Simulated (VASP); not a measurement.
# FeO (Fm-3m) in VASP: notebook

FeO is run at these levels: r2SCAN+U; tasks: single point.

Everything below comes from runs of VASP 6.6.1. Logs are shortened: lines on timing, memory, paths and dates and some standing lists are left out, and cuts for length are marked.

## 1. The cell of the first run

It takes space group Fm-3m (No. 225, cubic). The conventional cell has a = 4.311 Å, b = 4.311 Å, c = 4.311 Å, α = 90.00°, β = 90.00°, γ = 90.00°. Fe (site symmetry m-3m) has 6 O at 2.16 Å within 2.9 Å. Within 2.9 Å of O (site symmetry m-3m) lie 6 Fe at 2.16 Å.

## 2. Single point, r2SCAN+U, collinear spin, ferromagnetic start

The input, POSCAR:

```
FeO
1.0
    0.0000000000      2.1554001600      2.1554001600
    2.1554001600      0.0000000000      2.1554001600
    2.1554001600      2.1554001600      0.0000000000
Fe O
1 1
Direct
    0.0000000000      0.0000000000      0.0000000000
    0.5000000000      0.5000000000      0.5000000000
```

The input, INCAR.step1:

```
PREC = Accurate
ENCUT = 660
ISMEAR = 0
SIGMA = 0.05
LREAL = False
LASPH = True
NELM = 200
ISPIN = 2
MAGMOM = 3.86 0.28
LMAXMIX = 4
LDAU = True
LDAUTYPE = 2
LDAUL = 2 -1
LDAUU = 1 0
LDAUJ = 0 0
NBANDS = 18
GGA = PE
ALGO = Normal
EDIFF = 1E-5
LWAVE = True
LCHARG = False
GGA_COMPAT = False
```

The input, INCAR.step2:

```
PREC = Accurate
ENCUT = 660
EDIFF = 1E-6
ISMEAR = 0
SIGMA = 0.05
LREAL = False
LASPH = True
NELM = 200
ALGO = Normal
ISIF = 2
LWAVE = False
LCHARG = False
ISPIN = 2
MAGMOM = 3.86 0.28
LORBIT = 11
LMAXMIX = 4
LDAU = True
LDAUTYPE = 2
LDAUL = 2 -1
LDAUU = 1 0
LDAUJ = 0 0
LDAUPRINT = 1
METAGGA = R2SCAN
LMIXTAU = True
NBANDS = 18
ISTART = 1
GGA_COMPAT = False
```

The input, KPOINTS:

```
regular mesh
0
Gamma
  8 8 8
```

Potentials or basis: VASP PAW PBE potentials, release 64 (Fe, O).

Run with:

```sh
$ cat potpaw_PBE.64/Fe/POTCAR potpaw_PBE.64/O/POTCAR > POTCAR
$ cp INCAR.step1 INCAR
$ mpirun -np 1 vasp_std > vasp.out
$ cp INCAR.step2 INCAR
$ mpirun -np 1 vasp_std > vasp.out
```

OUTCAR:

```text
PREC = Accurate
   ENCUT = 660
   EDIFF = 1E-6
   ISMEAR = 0
   LREAL = False
   LASPH = True
   NELM = 200
   ISIF = 2
   ISPIN = 2
   LORBIT = 11
   METAGGA = R2SCAN
   ISTART = 1

 ion  position               nearest neighbor table
   1  0.000  0.000  0.000-   2 2.16   2 2.16   2 2.16   2 2.16   2 2.16   2 2.16
   2  0.500  0.500  0.500-   1 2.16   1 2.16   1 2.16   1 2.16   1 2.16   1 2.16

  LATTYP: Found a face centered cubic cell.
 ALAT       =     4.3108003200

  Lattice vectors:

 A1 = (   0.0000000000,   2.1554001600,   2.1554001600)
 A2 = (   2.1554001600,   0.0000000000,   2.1554001600)
 A3 = (   2.1554001600,   2.1554001600,   0.0000000000)

Analysis of symmetry for initial positions (statically):
=====================================================================
 Subroutine PRICEL returns:
 Original cell was already a primitive cell.

 Routine SETGRP: Setting up the symmetry group for a
 face centered cubic supercell.

 Subroutine GETGRP returns: Found 48 space group operations
 (whereof 48 operations were pure point group operations)
 out of a pool of 48 trial point group operations.

The static configuration has the point symmetry O_h .

Analysis of symmetry for dynamics (positions and initial velocities):
=====================================================================
 Subroutine PRICEL returns:
 Original cell was already a primitive cell.

 Routine SETGRP: Setting up the symmetry group for a
 face centered cubic supercell.

 Subroutine GETGRP returns: Found 48 space group operations
 (whereof 48 operations were pure point group operations)
 out of a pool of 48 trial point group operations.

The dynamic configuration has the point symmetry O_h .

Analysis of structural, dynamic, and magnetic symmetry:
=====================================================================
 Subroutine PRICEL returns:
 Original cell was already a primitive cell.

 Routine SETGRP: Setting up the symmetry group for a
 face centered cubic supercell.

 Subroutine GETGRP returns: Found 48 space group operations
 (whereof 48 operations were pure point group operations)
 out of a pool of 48 trial point group operations.

The overall configuration has the point symmetry O_h .

 Subroutine INISYM returns: Found 48 space group operations
 (whereof 48 operations are pure point group operations),
 and found     1 'primitive' translations

----------------------------------------------------------------------------------------

                                     Primitive cell

  volume of cell :      20.0269

  direct lattice vectors                    reciprocal lattice vectors
     0.000000000  2.155400160  2.155400160    -0.231975486  0.231975486  0.231975486
     2.155400160  0.000000000  2.155400160     0.231975486 -0.231975486  0.231975486
     2.155400160  2.155400160  0.000000000     0.231975486  0.231975486 -0.231975486

  length of vectors
     3.048196139  3.048196139  3.048196139     0.401793328  0.401793328  0.401793328

  position of ions in fractional coordinates (direct lattice)
     0.000000000  0.000000000  0.000000000
     0.500000000  0.500000000  0.500000000

  ion indices of the primitive-cell ions
   primitive index   ion index
                 1           1
                 2           2

----------------------------------------------------------------------------------------

 KPOINTS: regular mesh

Automatic generation of k-mesh.
 Grid dimensions read from file:
 generate k-points for:    8    8    8

 Generating k-lattice:

  Cartesian coordinates                     Fractional coordinates (reciprocal lattice)
    -0.028996936  0.028996936  0.028996936     0.125000000  0.000000000  0.000000000
     0.028996936 -0.028996936  0.028996936     0.000000000  0.125000000  0.000000000
     0.028996936  0.028996936 -0.028996936     0.000000000  0.000000000  0.125000000

  Length of vectors
     0.050224166  0.050224166  0.050224166

  Shift w.r.t. Gamma in fractional coordinates (k-lattice)
     0.000000000  0.000000000  0.000000000

 Subroutine IBZKPT returns following result:
 ===========================================

 Found     29 irreducible k-points:

 Following reciprocal coordinates:
            Coordinates               Weight
  0.000000  0.000000  0.000000      1.000000
  0.125000  0.000000  0.000000      8.000000
  0.250000  0.000000  0.000000      8.000000
  0.375000  0.000000  0.000000      8.000000
  0.500000  0.000000  0.000000      4.000000
  0.125000  0.125000  0.000000      6.000000
[... 16 lines left out ...]
  0.500000  0.250000  0.125000     48.000000
 -0.375000  0.250000  0.125000     24.000000
 [... further k-points ...]
   k-points           NKPTS =     29   k-points in BZ     NKDIM =     29   number of bands    NBANDS=     18
   number of dos      NEDOS =    301   number of ions     NIONS =      2
   total plane-waves  NPLWV =  21952
   dimension x,y,z NGX =    28 NGY =   28 NGZ =   28
[... 80 lines left out ...]
  o =  0.1225  v =  0.0000  0.0000  0.0000  0.0000  0.0000  0.0000  0.0000 -0.9999  0.0000  0.0146      0.0000  0.0000  0.0000  0.0000  0.0000  0.0000  0.0000  0.0000  0.0000  0.0000
  o =  0.3176  v =  0.0000  0.0000  0.0000  0.0000  0.0000  1.0000  0.0000  0.0000  0.0000  0.0000      0.0000  0.0000  0.0000  0.0000  0.0000  0.0000  0.0000  0.0000  0.0000  0.0000
  o =  0.3176  v =  0.0000  0.0000  0.0000  0.0000  0.0000  0.0000  0.2021  0.0000  0.9794  0.0000      0.0000  0.0000  0.0000  0.0000  0.0000  0.0000  0.0000  0.0000  0.0000  0.0000
  o =  0.3176  v =  0.0000  0.0000  0.0000  0.0000  0.0000  0.0000  0.9794 -0.0000 -0.2021 -0.0000      0.0000  0.0000  0.0000  0.0000  0.0000  0.0000  0.0000  0.0000  0.0000  0.0000
  o =  0.9595  v =  0.0000 -0.9976 -0.0000  0.0689 -0.0000  0.0000  0.0000  0.0000  0.0000  0.0000      0.0000  0.0000  0.0000  0.0000  0.0000  0.0000  0.0000  0.0000  0.0000  0.0000
  o =  0.9595  v =  0.0000 -0.0689  0.0000 -0.9976 -0.0000  0.0000  0.0000  0.0000  0.0000  0.0000      0.0000  0.0000  0.0000  0.0000  0.0000  0.0000  0.0000  0.0000  0.0000  0.0000
  o =  0.9595  v =  1.0000  0.0000  0.0000  0.0000  0.0000  0.0000  0.0000  0.0000  0.0000  0.0000      0.0000  0.0000  0.0000  0.0000  0.0000  0.0000  0.0000  0.0000  0.0000  0.0000
  o =  1.0017  v =  0.0000 -0.0000 -0.0302 -0.0000  0.9995  0.0000  0.0000  0.0000  0.0000  0.0000      0.0000  0.0000  0.0000  0.0000  0.0000  0.0000  0.0000  0.0000  0.0000  0.0000
  o =  1.0017  v =  0.0000  0.0000 -0.9995 -0.0000 -0.0302  0.0000  0.0000  0.0000  0.0000  0.0000      0.0000  0.0000  0.0000  0.0000  0.0000  0.0000  0.0000  0.0000  0.0000  0.0000

 number of electron      14.0000000 magnetization       4.0039068

 Free energy of the ion-electron system (eV)
  ---------------------------------------------------
  ext. energy  EPLUGINS =         0.00000000
  ---------------------------------------------------
  free energy    TOTEN  =       -22.31747941 eV

  energy without entropy =      -22.31582583  energy(sigma->0) =      -22.31665262

 E-fermi :   6.7125     XC(G=0): -12.7730

 val. band max:        6.6882586977   @ k =  -0.3750   0.2500   0.0000
 cond. band min:       6.7608565848   @ k =   0.2500   0.1250   0.0000
 fundamental gap:      0.0725978871
 Fermi energy:         6.7124597927

 spin component 1

 k-point     1 :       0.0000    0.0000    0.0000
  band No.  band energies     occupation
      1     -15.7050      1.00000
      2       1.1760      1.00000
      3       1.1760      1.00000
      4       1.1760      1.00000
      5       1.1945      1.00000
      6       1.1945      1.00000
[... 481 lines left out ...]
      5       1.7336      1.00000
      6       1.9173      1.00000
[... 10 lines left out ...]
     17      33.5243      0.00000
     18      34.7302      0.00000

 [... further k-points ...]

 spin component 2

 k-point     1 :       0.0000    0.0000    0.0000
  band No.  band energies     occupation
      1     -15.2095      1.00000
      2       2.7231      1.00000
      3       2.7231      1.00000
      4       2.7231      1.00000
      5       5.9336      1.00000
      6       5.9337      1.00000
[... 481 lines left out ...]
      5       6.7884      0.01582
      6       6.8978      0.00000
[... 10 lines left out ...]
     17      34.2206      0.00000
     18      36.1690      0.00000

 [... further k-points ...]

------------------------ aborting loop because EDIFF is reached ----------------------------------------

  FORCE on cell =-STRESS in cart. coord.  units (eV):
  Direction    XX          YY          ZZ          XY          YZ          ZX
  --------------------------------------------------------------------------------------
  -------------------------------------------------------------------------------------
  Total       -0.7718211     -0.7718211     -0.7718211     -0.0000000     -0.0000000      0.0000000
  in kB      -61.7466660    -61.7466660    -61.7466660     -0.0000000     -0.0000000      0.0000000
  external PRESSURE =     -61.7466660 kB  Pullay stress =       0.0000000 kB

 VOLUME and BASIS-vectors are now :
 -----------------------------------------------------------------------------
  energy-cutoff  :      660.00
  volume of cell :       20.03
      direct lattice vectors                 reciprocal lattice vectors
     0.000000000  2.155400160  2.155400160    -0.231975486  0.231975486  0.231975486
     2.155400160  0.000000000  2.155400160     0.231975486 -0.231975486  0.231975486
     2.155400160  2.155400160  0.000000000     0.231975486  0.231975486 -0.231975486

 POSITION                                       TOTAL-FORCE (eV/Angst)
 -----------------------------------------------------------------------------------
      0.00000      0.00000      0.00000         0.000000      0.000000      0.000000
      2.15540      2.15540      2.15540         0.000000      0.000000     -0.000000
 -----------------------------------------------------------------------------------
    total drift:                                0.000000      0.000000      0.000000

  FREE ENERGIE OF THE ION-ELECTRON SYSTEM (eV)
  ---------------------------------------------------
  free  energy   TOTEN  =       -22.3174794099 eV

  energy  without entropy=      -22.3158258279  energy(sigma->0) =      -22.31665262

 total charge

# of ion       s       p       d       tot
------------------------------------------
    1        0.281   0.362   6.059   6.702
    2        1.553   3.488   0.000   5.041
--------------------------------------------------
tot          1.834   3.850   6.059  11.742

 magnetization (x)

# of ion       s       p       d       tot
------------------------------------------
    1        0.029   0.017   3.684   3.730
    2        0.029   0.226   0.000   0.255
--------------------------------------------------
tot          0.058   0.244   3.684   3.986
```

Wall time 2.4 min (1 thread of Intel Xeon 8481C, shared host); peak memory 0.2 GiB.

Results:

* Free energy: -22.3175 eV
* Pressure: -6.2 GPa
* Band gap on the k mesh: zero (filled and empty bands overlap)
* Net moment: 4.00 μB per cell
* Site moments: Fe +3.73; O +0.26 μB
* Valence electrons inside the program's atomic spheres: Fe 6.70; O 5.04

Eigenvalues of the final occupation matrices:
| site | spin | trace | eigenvalues |
| --- | --- | --- | --- |
| site 1 d | 1 | 4.88 | 0.96 0.96 0.96 1.00 1.00 |
| site 1 d | 2 | 1.20 | 0.12 0.12 0.32 0.32 0.32 |

Caveat: the cell stands under tension; the PAW data sets were made with another functional, which shifts forces and pressure a little; a cell with one magnetic atom can't hold antiferromagnetic order, which such compounds often take. The state reached can hang on the start; a lower one may exist.

## 3. Single point, r2SCAN+U, collinear spin, ferromagnetic start

POSCAR is that of step 2.

The input, INCAR.step1:

```
SYSTEM = FeO
PREC = Accurate ; ENCUT = 660
ISMEAR = 0 ; SIGMA = 0.05
LREAL = .FALSE. ; LASPH = .TRUE.
NELM = 200 ; ISPIN = 2
MAGMOM = 3.91 0.3 ; LMAXMIX = 4
LDAU = .TRUE. ; LDAUTYPE = 2
LDAUL = 2 -1 ; LDAUU = 1 0
LDAUJ = 0 0 ; NBANDS = 18
GGA = PE ; ALGO = Normal
EDIFF = 1E-5 ; LWAVE = .TRUE.
LCHARG = .FALSE. ; GGA_COMPAT = .FALSE.
```

The input, INCAR.step2:

```
SYSTEM = FeO
PREC = Accurate ; ENCUT = 660
EDIFF = 1E-6 ; ISMEAR = 0
SIGMA = 0.05 ; LREAL = .FALSE.
LASPH = .TRUE. ; NELM = 200
ALGO = Normal ; ISIF = 2
LWAVE = .FALSE. ; LCHARG = .FALSE.
ISPIN = 2 ; MAGMOM = 3.91 0.3
LORBIT = 11 ; LMAXMIX = 4
LDAU = .TRUE. ; LDAUTYPE = 2
LDAUL = 2 -1 ; LDAUU = 1 0
LDAUJ = 0 0 ; LDAUPRINT = 1
METAGGA = R2SCAN ; LMIXTAU = .TRUE.
NBANDS = 18 ; ISTART = 1
GGA_COMPAT = .FALSE.
```

The input, KPOINTS:

```
regular mesh
0
G
  8 8 8
  0 0 0
```

Potentials or basis: VASP PAW PBE potentials, release 64 (Fe, O).

Run with:

```sh
$ cat potpaw_PBE.64/Fe/POTCAR potpaw_PBE.64/O/POTCAR > POTCAR
$ cp INCAR.step1 INCAR
$ mpirun -np 1 vasp_std > vasp.out
$ cp INCAR.step2 INCAR
$ mpirun -np 1 vasp_std > vasp.out
```

It took 90 s on 1 thread of Intel Xeon 8481C, shared host; peak memory 0.2 GiB.

It converged, with:

| Quantity | Value |
| --- | --- |
| Free energy | -22.3175 eV |
| Pressure | -6.2 GPa |
| Band gap on the k mesh | zero (filled and empty bands overlap) |
| Net moment | 4.00 μB per cell |
| Site moments | Fe +3.73; O +0.26 μB |
| Valence electrons inside the program's atomic spheres | Fe 6.70; O 5.04 |

Levels at points of the mesh, in eV from the Fermi level:
Spin up:
```csv
k point,band 5,band 6,band 7,band 8,band 9,band 10,band 11,band 12,band 13,band 14
"(0.00, 0.00, 0.00)",-5.52,-5.52,-4.60,-4.60,-4.60,-0.17,15.53,16.64,16.64,16.64
"(0.50, 0.00, 0.00)",-4.81,-4.81,-4.05,-1.65,-1.65,3.96,8.44,12.59,12.59,19.29
"(0.50, 0.50, 0.00)",-5.77,-5.17,-4.65,-4.56,-4.56,5.11,8.83,10.22,14.96,14.96
```
Spin down:
| k point | band 3 | band 4 | band 5 | band 6 | band 7 | band 8 |
| --- | --- | --- | --- | --- | --- | --- |
| (0.00, 0.00, 0.00) | -3.99 | -3.99 | -0.78 | -0.78 | -0.78 | 0.77 |
| (0.50, 0.00, 0.00) | -5.74 | -5.74 | 0.41 | 0.41 | 0.57 | 3.30 |
| (0.50, 0.50, 0.00) | -5.21 | -5.21 | -2.21 | 0.75 | 0.75 | 1.36 |

Eigenvalues of the final occupation matrices:
```
    site  spin  trace               eigenvalues
site 1 d     1   4.88  0.96 0.96 0.96 1.00 1.00
site 1 d     2   1.20  0.12 0.12 0.32 0.32 0.32
```

Caveat: the cell stands under tension; the PAW data sets were made with another functional, which shifts forces and pressure a little; a cell with one magnetic atom can't hold antiferromagnetic order, which such compounds often take.

## 4. Single point, r2SCAN+U, collinear spin, ferromagnetic start

POSCAR is that of step 3.

The input, INCAR.step1:

```
ALGO = Normal ; EDIFF = 1E-5
ENCUT = 660 ; GGA = PE
GGA_COMPAT = False ; ISMEAR = 0
ISPIN = 2 ; LASPH = True
LCHARG = False ; LDAU = True
LDAUJ = 0 0 ; LDAUL = 2 -1
LDAUTYPE = 2 ; LDAUU = 1 0
LMAXMIX = 4 ; LREAL = False
LWAVE = True ; MAGMOM = 3.86 0.29
NBANDS = 18 ; NELM = 200
PREC = Accurate ; SIGMA = 0.05
```

The input, INCAR.step2:

```
ALGO = Normal ; EDIFF = 1E-6
ENCUT = 660 ; GGA_COMPAT = False
ISIF = 2 ; ISMEAR = 0
ISPIN = 2 ; ISTART = 1
LASPH = True ; LCHARG = False
LDAU = True ; LDAUJ = 0 0
LDAUL = 2 -1 ; LDAUPRINT = 1
LDAUTYPE = 2 ; LDAUU = 1 0
LMAXMIX = 4 ; LMIXTAU = True
LORBIT = 11 ; LREAL = False
LWAVE = False ; MAGMOM = 3.86 0.29
METAGGA = R2SCAN ; NBANDS = 18
NELM = 200 ; PREC = Accurate
SIGMA = 0.05
```

The input, KPOINTS:

```
k-points
0
Gamma
  8 8 8
```

Run with:

```sh
$ cat potpaw_PBE.64/Fe/POTCAR potpaw_PBE.64/O/POTCAR > POTCAR
$ cp INCAR.step1 INCAR
$ mpirun -np 1 vasp_std > vasp.out
$ cp INCAR.step2 INCAR
$ mpirun -np 1 vasp_std > vasp.out
```

Run time: 2.4 min. Hardware: 1 thread of Intel Xeon 8481C, shared host; peak memory 0.2 GiB.

Results (log left out):

```
Free energy                                           : -22.3175 eV
Pressure                                              : -6.2 GPa
Band gap on the k mesh                                : zero (filled and empty bands overlap)
Net moment                                            : 4.00 μB per cell
Site moments                                          : Fe +3.73; O +0.26 μB
Valence electrons inside the program's atomic spheres : Fe 6.70; O 5.04
```

Levels at points of the mesh, in eV from the Fermi level:
Spin up:
| k point | band 7 | band 8 | band 9 | band 10 | band 11 | band 12 |
| --- | --- | --- | --- | --- | --- | --- |
| (0.00, 0.00, 0.00) | -4.60 | -4.60 | -4.60 | -0.17 | 15.53 | 16.64 |
| (0.50, 0.00, 0.00) | -4.05 | -1.65 | -1.65 | 3.96 | 8.44 | 12.59 |
| (0.50, 0.50, 0.00) | -4.65 | -4.56 | -4.56 | 5.11 | 8.83 | 10.22 |
Spin down:
| k point | band 2 | band 3 | band 4 | band 5 | band 6 | band 7 | band 8 | band 9 |
| --- | --- | --- | --- | --- | --- | --- | --- | --- |
| (0.00, 0.00, 0.00) | -3.99 | -3.99 | -3.99 | -0.78 | -0.78 | -0.78 | 0.77 | 0.77 |
| (0.50, 0.00, 0.00) | -8.78 | -5.74 | -5.74 | 0.41 | 0.41 | 0.57 | 3.30 | 3.30 |
| (0.50, 0.50, 0.00) | -7.71 | -5.21 | -5.21 | -2.21 | 0.75 | 0.75 | 1.36 | 1.74 |

Eigenvalues of the final occupation matrices:
| site | spin | trace | eigenvalues |
| --- | --- | --- | --- |
| site 1 d | 1 | 4.88 | 0.96 0.96 0.96 1.00 1.00 |
| site 1 d | 2 | 1.20 | 0.12 0.12 0.32 0.32 0.32 |

Caveat: the cell stands under tension; the PAW data sets were made with another functional, which shifts forces and pressure a little; a cell with one magnetic atom can't hold antiferromagnetic order, which such compounds often take.

The gap in the log of VASP goes by the Fermi energy; the results here count the filled bands.